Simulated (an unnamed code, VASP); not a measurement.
## CdO in VASP and in the unnamed code

```
CELL_PARAMETERS angstrom
0.00000 2.28563 2.28563
2.28563 0.00000 2.28563
2.28563 2.28563 0.00000
ATOMIC_POSITIONS crystal
Cd 0.00000 0.00000 0.00000
O 0.50000 0.50000 0.50000
```

Alike in both runs: task single point; functional LDA; k mesh 8 × 8 × 8; occupations gaussian, width 0.05 eV; no spin polarisation.

|  | VASP | unnamed code |
| --- | --- | --- |
| version | VASP 6.6.1 | unnamed code |
| potentials or method | VASP PAW LDA potentials, release 64 (Cd_sv_GW, O) | scalar-relativistic, plane waves, PAW |
| plane-wave cutoff (eV) | 700 | 420 |
| valence electrons in the cell | 26 | 26 |

|  | VASP | unnamed code | unnamed code less VASP |
| --- | --- | --- | --- |
| gap on the k mesh at the Fermi level (eV) | none | none | - |
| pressure (GPa) | 7.6 | 7.4 | -0.25 |

LDA's correlation is that of Perdew and Zunger in VASP and of Perdew and Wang (1992) in the unnamed code. A gap of «none» marks a metal or a gap that the smearing closes.

How long it took:

- unnamed code: 0.48 s of wall time on 4 threads of an Arm Neoverse V1, started by `dft run input.yaml --threads 4 --pin off --max-ram 8192MiB --backend cpu --events-out ev --progress --plain --runs-dir out`.

Each time is that of a single run on a shared host, so it is rough. A run may also have computed things that aren't shown. The unnamed code was a development build. These times show the scale of the cost.
